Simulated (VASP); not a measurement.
# AlGa3P4 (P-43m) in VASP: single point with PBE0

Aim: the single point of AlGa3P4 with PBE0.

Program: VASP 6.6.1. These are calculated values, not measurements. Logs are shortened: lines on timing, memory, paths and dates and some standing lists are left out, and cuts for length are marked.

## 1. The cell of the first run

Symmetry: P-43m, No. 215, cubic system. Conventional cell: a = 5.459 Å, b = 5.459 Å, c = 5.459 Å, α = 90.00°, β = 90.00°, γ = 90.00°. Al (site symmetry -43m) has 4 P at 2.36 Å within 3.1 Å. Within 3.1 Å of P (site symmetry 3m) lie 1 Al at 2.36 Å and 3 Ga at 2.36 Å. Within 3.1 Å of Ga (site symmetry -42m) lie 4 P at 2.36 Å.

## 2. Single point, PBE0

Contents of POSCAR:

```
AlGa3P4
1.0
    5.4588501736      0.0000000000      0.0000000000
    0.0000000000      5.4588501736      0.0000000000
    0.0000000000      0.0000000000      5.4588501736
Al P Ga
1 4 3
Direct
    0.0000000000      0.0000000000      0.0000000000
    0.2499940576      0.2499940576      0.2499940576
    0.7500059424      0.7500059424      0.2499940576
    0.7500059424      0.2499940576      0.7500059424
    0.2499940576      0.7500059424      0.7500059424
    0.5000000000      0.5000000000      0.0000000000
    0.5000000000      0.0000000000      0.5000000000
    0.0000000000      0.5000000000      0.5000000000
```

Contents of INCAR.step1:

```
  PREC = Accurate
  ENCUT = 520
  EDIFF = 1E-5
  ISMEAR = 0
  SIGMA = 0.01
  LREAL = False
  LASPH = True
  NELM = 80
  ALGO = Normal
  ISIF = 2
  LWAVE = True
  GGA = PE
  NBANDS = 41
  KPAR = 4
```

Contents of INCAR.step2:

```
  PREC = Accurate
  ENCUT = 520
  EDIFF = 1E-6
  ISMEAR = 0
  SIGMA = 0.01
  LREAL = False
  LASPH = True
  NELM = 80
  ALGO = Normal
  ISIF = 2
  LWAVE = False
  LCHARG = True
  GGA = PE
  LHFCALC = True
  AEXX = 0.25
  PRECFOCK = Fast
  LVHAR = True
  ISTART = 1
  NBANDS = 41
  KPAR = 4
```

Contents of KPOINTS:

```
Automatic mesh
0
Gamma
  4 4 4
```

Potentials or basis: VASP PAW PBE potentials, release 64 (Al, P, Ga_d).

On the command line:

```sh
$ cat potpaw_PBE.64/Al/POTCAR potpaw_PBE.64/P/POTCAR potpaw_PBE.64/Ga_d/POTCAR > POTCAR
$ cp INCAR.step1 INCAR
$ mpirun -np 4 vasp_std > vasp.out
$ cp INCAR.step2 INCAR
$ mpirun -np 4 vasp_std > vasp.out
```

OUTCAR:

```text
PREC = Accurate
   ENCUT = 520
   EDIFF = 1E-6
   ISMEAR = 0
   LREAL = False
   LASPH = True
   NELM = 80
   ISIF = 2
   GGA = PE
   LHFCALC = True
   AEXX = 0.25
   PRECFOCK = Fast
   ISTART = 1

 ion  position               nearest neighbor table
   1  0.000  0.000  0.000-   2 2.36   3 2.36   4 2.36   5 2.36
   2  0.250  0.250  0.250-   1 2.36   6 2.36   7 2.36   8 2.36
   3  0.750  0.750  0.250-   1 2.36   6 2.36   7 2.36   8 2.36
   4  0.750  0.250  0.750-   1 2.36   6 2.36   7 2.36   8 2.36
   5  0.250  0.750  0.750-   1 2.36   6 2.36   7 2.36   8 2.36
   6  0.500  0.500  0.000-   2 2.36   3 2.36   4 2.36   5 2.36
   7  0.500  0.000  0.500-   2 2.36   3 2.36   4 2.36   5 2.36
   8  0.000  0.500  0.500-   2 2.36   3 2.36   4 2.36   5 2.36

  LATTYP: Found a simple cubic cell.
 ALAT       =     5.4588501736

  Lattice vectors:

 A1 = (   5.4588501736,   0.0000000000,   0.0000000000)
 A2 = (   0.0000000000,   5.4588501736,   0.0000000000)
 A3 = (   0.0000000000,   0.0000000000,   5.4588501736)

Analysis of symmetry for initial positions (statically):
=====================================================================
 Subroutine PRICEL returns:
 Original cell was already a primitive cell.

 Routine SETGRP: Setting up the symmetry group for a
 simple cubic supercell.

 Subroutine GETGRP returns: Found 24 space group operations
 (whereof 24 operations were pure point group operations)
 out of a pool of 48 trial point group operations.

The static configuration has the point symmetry T_d .

Analysis of symmetry for dynamics (positions and initial velocities):
=====================================================================
 Subroutine PRICEL returns:
 Original cell was already a primitive cell.

 Routine SETGRP: Setting up the symmetry group for a
 simple cubic supercell.

 Subroutine GETGRP returns: Found 24 space group operations
 (whereof 24 operations were pure point group operations)
 out of a pool of 48 trial point group operations.

The dynamic configuration has the point symmetry T_d .

 Subroutine INISYM returns: Found 24 space group operations
 (whereof 24 operations are pure point group operations),
 and found     1 'primitive' translations

----------------------------------------------------------------------------------------

                                     Primitive cell

  volume of cell :     162.6685

  direct lattice vectors                    reciprocal lattice vectors
     5.458850174  0.000000000  0.000000000     0.183188761  0.000000000  0.000000000
     0.000000000  5.458850174  0.000000000     0.000000000  0.183188761  0.000000000
     0.000000000  0.000000000  5.458850174     0.000000000  0.000000000  0.183188761

  length of vectors
     5.458850174  5.458850174  5.458850174     0.183188761  0.183188761  0.183188761

  position of ions in fractional coordinates (direct lattice)
     0.000000000  0.000000000  0.000000000
     0.249994058  0.249994058  0.249994058
     0.750005942  0.750005942  0.249994058
     0.750005942  0.249994058  0.750005942
     0.249994058  0.750005942  0.750005942
     0.500000000  0.500000000  0.000000000
     0.500000000  0.000000000  0.500000000
     0.000000000  0.500000000  0.500000000

  ion indices of the primitive-cell ions
   primitive index   ion index
                 1           1
                 2           2
                 3           3
                 4           4
                 5           5
                 6           6
                 7           7
                 8           8

----------------------------------------------------------------------------------------

 KPOINTS: Automatic mesh

Automatic generation of k-mesh.
 Grid dimensions read from file:
 generate k-points for:    4    4    4

 Generating k-lattice:

  Cartesian coordinates                     Fractional coordinates (reciprocal lattice)
     0.045797190  0.000000000  0.000000000     0.250000000  0.000000000  0.000000000
     0.000000000  0.045797190  0.000000000     0.000000000  0.250000000  0.000000000
     0.000000000  0.000000000  0.045797190     0.000000000  0.000000000  0.250000000

  Length of vectors
     0.045797190  0.045797190  0.045797190

  Shift w.r.t. Gamma in fractional coordinates (k-lattice)
     0.000000000  0.000000000  0.000000000

 Subroutine IBZKPT returns following result:
 ===========================================

 Found     10 irreducible k-points:

 Following reciprocal coordinates:
            Coordinates               Weight
  0.000000  0.000000  0.000000      1.000000
  0.250000  0.000000  0.000000      6.000000
  0.500000  0.000000  0.000000      3.000000
  0.250000  0.250000  0.000000     12.000000
  0.500000  0.250000  0.000000     12.000000
  0.500000  0.500000  0.000000      3.000000
  0.250000  0.250000  0.250000      8.000000
  0.500000  0.250000  0.250000     12.000000
  0.500000  0.500000  0.250000      6.000000
  0.500000  0.500000  0.500000      1.000000
   k-points           NKPTS =     10   k-points in BZ     NKDIM =     64   number of bands    NBANDS=     41
   number of dos      NEDOS =    301   number of ions     NIONS =      8
   total plane-waves  NPLWV =  74088
   dimension x,y,z NGX =    42 NGY =   42 NGZ =   42
   dimension x,y,z NGXF=    84 NGYF=   84 NGZF=   84
   ions per type =               1   4   3
   NGX,Y,Z   is equivalent  to a cutoff of  12.79, 12.79, 12.79 a.u.
   NGXF,Y,Z  is equivalent  to a cutoff of  25.58, 25.58, 25.58 a.u.
 SYSTEM =  unknown system
   PREC   = accura    normal or accurate (medium, high low for compatibility)
   ISTART =      1    job   : 0-new  1-cont  2-samecut
   ICHARG =      0    charge: 1-file 2-atom 10-const
   ISPIN  =      1    spin polarized calculation?
   LNONCOLLINEAR =      F non collinear calculations
   LSORBIT =      F    spin-orbit coupling
   LASPH  =      T    aspherical Exc in radial PAW
   ENCUT  =  520.0 eV  38.22 Ry    6.18 a.u.  10.15 10.15 10.15*2*pi/ulx,y,z
   NELM   =     80;   NELMIN=  2; NELMDL=  0     # of ELM steps
   EDIFF  = 0.1E-05   stopping-criterion for ELM
   LREAL  =      F    real-space projection
   EDIFFG = 0.1E-04   stopping-criterion for IOM
   NSW    =      0    number of steps for IOM
   IBRION =     -1    ionic relax: 0-MD 1-quasi-New 2-CG
   NFREE  =      0    steps in history (QN), initial steepest desc. (CG)
   ISIF   =      2    stress and relaxation
   ISYM   =      3    0-nonsym 1-usesym 2-fastsym
   POTIM  = 0.5000    time-step for ionic-motion
   TEBEG  =    0.0;   TEEND  =   0.0 temperature during run
   PSTRESS=    0.0 pullay stress
   NELECT =      62.0000    total number of electrons
   NUPDOWN=      -1.0000    fix difference up-down
   EMIN   =  10.00;   EMAX   =-10.00  energy-range for DOS
   EFERMI =   0.00;   METHOD = LEGACY
   ISMEAR =     0;   SIGMA  =   0.01  broadening in eV -4-tet -1-fermi 0-gaus
   EFERMI_NEDOS =   21; number of points for ismear=-14 and -15
   IALGO  =     38    algorithm
   IMIX   =      1    mixing-type and parameters
     AMIX     =   0.40;   BMIX     =  1.00
     AMIX_MAG =   1.60;   BMIX_MAG =  1.00
  volume/ion in A,a.u.               =      20.33       137.22
  Fermi-wavevector in a.u.,A,eV,Ry     =   1.186964  2.243037 19.169025  1.408884
  Thomas-Fermi vector in A             =   2.323125
   LORBIT       =      0    0 simple, 1 ext, 2 COOP (PROOUT), +10 PAW based schemes
   GGA     = PE    functional components
   LHFCALC =     T    Hartree Fock is set to
   PRECFOCK=fast      Normal, Fast or Accurate (Low or Medium for compatibility)
   ENCUT4O =  -1.0   cutoff for four orbital integrals eV
   NKREDX  =     1    reduce k-point grid by
   NKREDY  =     1    reduce k-point grid by
   NKREDZ  =     1    reduce k-point grid by
   AEXX    =    0.2500 exact exchange contribution
   HFSCREEN=    0.0000 screening length (either q_TF or 0.3 A-1)
   HFSCREENC=   0.0000 screening length for correlation (either q_TF or 0.3 A-1)
   ENCUTFOCK=  -1.0 apply spherical cutoff to Coloumb kernel
   IVDW    =     0    specifies the selected vdW correction
   LEPSILON=     F    determine dielectric tensor
   LRPA    =     F    only Hartree local field effects (RPA)
 non-spin polarized calculation
 Gauss-broadening in eV      SIGMA  =   0.01
  energy-cutoff  :      520.00
  volume of cell :      162.67
 maximum number of plane-waves:      4416
 NGX is ok and might be reduce to    42
  NGX = 24; NGY = 24; NGZ = 24

 number of electron      61.9999970 magnetization

 Free energy of the ion-electron system (eV)
  ---------------------------------------------------
  ext. energy  EPLUGINS =         0.00000000
  ---------------------------------------------------
  free energy    TOTEN  =       -47.96613246 eV

  energy without entropy =      -47.96613246  energy(sigma->0) =      -47.96613246

 E-fermi :   3.8567     XC(G=0):  -7.6422

 val. band max:        3.7941925661   @ k =   0.0000   0.0000   0.0000
 cond. band min:       6.7843348629   @ k =   0.0000   0.0000   0.0000
 fundamental gap:      2.9901422968
 Fermi energy:         3.8567169805

 k-point     1 :       0.0000    0.0000    0.0000
  band No.  band energies     occupation
      1     -13.2580      2.00000
      2     -13.2580      2.00000
      3     -13.2580      2.00000
      4     -13.1760      2.00000
      5     -13.1760      2.00000
      6     -13.1760      2.00000
[... 33 lines left out ...]
     40       9.4536      0.00000
     41       9.4536      0.00000

 k-point     2 :       0.2500    0.0000    0.0000
  band No.  band energies     occupation
      1     -13.2524      2.00000
      2     -13.2514      2.00000
      3     -13.2514      2.00000
      4     -13.1847      2.00000
      5     -13.1747      2.00000
      6     -13.1747      2.00000
[... 341 lines left out ...]
     40      10.4707      0.00000
     41      10.7361      0.00000

 k-point    10 :       0.5000    0.5000    0.5000
  band No.  band energies     occupation
      1     -13.2526      2.00000
      2     -13.2250      2.00000
      3     -13.2250      2.00000
      4     -13.2250      2.00000
      5     -13.1729      2.00000
      6     -13.1729      2.00000
[... 33 lines left out ...]
     40      10.2457      0.00000
     41      10.2574      0.00000

------------------------ aborting loop because EDIFF is reached ----------------------------------------

  FORCE on cell =-STRESS in cart. coord.  units (eV):
  Direction    XX          YY          ZZ          XY          YZ          ZX
  --------------------------------------------------------------------------------------
  -------------------------------------------------------------------------------------
  Total        0.0508921      0.0508921      0.0508921     -0.0000000      0.0000000     -0.0000000
  in kB        0.5012538      0.5012538      0.5012538     -0.0000000      0.0000000     -0.0000000
  external PRESSURE =       0.5012538 kB  Pullay stress =       0.0000000 kB

 VOLUME and BASIS-vectors are now :
 -----------------------------------------------------------------------------
  energy-cutoff  :      520.00
  volume of cell :      162.67
      direct lattice vectors                 reciprocal lattice vectors
     5.458850174  0.000000000  0.000000000     0.183188761  0.000000000  0.000000000
     0.000000000  5.458850174  0.000000000     0.000000000  0.183188761  0.000000000
     0.000000000  0.000000000  5.458850174     0.000000000  0.000000000  0.183188761

 POSITION                                       TOTAL-FORCE (eV/Angst)
 -----------------------------------------------------------------------------------
      0.00000      0.00000      0.00000         0.000000      0.000000     -0.000000
      1.36468      1.36468      1.36468        -0.017730     -0.017730     -0.017730
      4.09417      4.09417      1.36468         0.017730      0.017730     -0.017730
      4.09417      1.36468      4.09417         0.017730     -0.017730      0.017730
      1.36468      4.09417      4.09417        -0.017730      0.017730      0.017730
      2.72943      2.72943      0.00000        -0.000000      0.000000      0.000000
      2.72943      0.00000      2.72943         0.000000      0.000000     -0.000000
      0.00000      2.72943      2.72943        -0.000000      0.000000      0.000000
 -----------------------------------------------------------------------------------
    total drift:                               -0.000011      0.000004     -0.000003

  FREE ENERGIE OF THE ION-ELECTRON SYSTEM (eV)
  ---------------------------------------------------
  free  energy   TOTEN  =       -47.9661324555 eV

  energy  without entropy=      -47.9661324555  energy(sigma->0) =      -47.96613246
```

It took 20 min on 4 MPI ranks of Intel Xeon 6975P-C (Granite Rapids), shared host; peak memory 0.33 GiB.

What came out:

```
Free energy            : -47.9661 eV
Pressure               : 0.1 GPa
Band gap on the k mesh : 2.99 eV
```

Levels at points of the mesh, in eV from the valence-band top:
| k point | band 28 | band 29 | band 30 | band 31 | band 32 | band 33 | band 34 | band 35 |
| --- | --- | --- | --- | --- | --- | --- | --- | --- |
| (0.00, 0.00, 0.00) | -2.79 | 0.00 | 0.00 | 0.00 | 2.99 | 2.99 | 2.99 | 3.18 |
| (0.50, 0.00, 0.00) | -1.80 | -1.80 | -1.65 | -1.65 | 3.71 | 3.86 | 5.33 | 5.40 |
| (0.50, 0.50, 0.00) | -1.23 | -1.23 | -1.23 | -1.14 | 4.70 | 4.87 | 4.87 | 5.12 |
| (0.50, 0.50, 0.50) | -1.11 | -1.06 | -1.06 | -1.06 | 3.22 | 3.22 | 3.22 | 4.21 |

Caveat: the PAW data sets were made with another functional, which shifts forces and pressure a little.
